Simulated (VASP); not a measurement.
Li:

```
Li
1.0
    -1.75465    1.75465    1.75465
     1.75465   -1.75465    1.75465
     1.75465    1.75465   -1.75465
Li
1
Direct
  0.00000 0.00000 0.00000
```

```yaml
Program: VASP 6.6.1
Task: relaxation of volume and atoms at fixed shape
Functional: LDA
Potentials_or_basis: VASP PAW LDA potentials, release 64 (Li_sv)
Cutoff: 600 eV
k_mesh: 16 × 16 × 16
Occupations: methfessel-paxton, width 0.05 eV
Spin: no spin polarisation
```

At the start: pressure -1.7 GPa; volume 21.61 Å³/atom.

Question: How do energy, volume and symmetry change on relaxing?

Answer: Over 4 steps the energy falls by 16.6 meV/atom and the volume is 18.69 Å³/atom (-13.5 %); space group Im-3m (No. 229, to 0.1 Å) before and after.

Step by step:
| step | energy change (eV) | largest force (eV/Å) | pressure (GPa) | volume (Å³) |
| --- | --- | --- | --- | --- |
| 1 | 0.0000 | 0.0000 | -1.67 | 21.61 |
| 2 | -0.0066 | 0.0000 | -1.37 | 20.91 |
| 3 | -0.0159 | 0.0000 | -0.43 | 19.32 |
| 4 | -0.0166 | 0.0000 | 0.06 | 18.69 |

Final structure:
```xyz
1
Lattice="-1.6719 1.6719 1.6719 1.6719 -1.6719 1.6719 1.6719 1.6719 -1.6719" Properties=species:S:1:pos:R:3 pbc="T T T"
Li   -1.6719    1.6719    1.6719
```

Caveat: the cutoff is under 1.25 times the usual one of these potentials, so pressure, stress and relaxed cells hold a basis-set (Pulay) error.

Time and hardware: the LDA cell relaxation behind this took 32 s (wall time) on one MPI rank of Intel Xeon 8259CL. Command: `mpirun -np 1 vasp_std > vasp.out`. The host was shared with other jobs, which can slow a run.
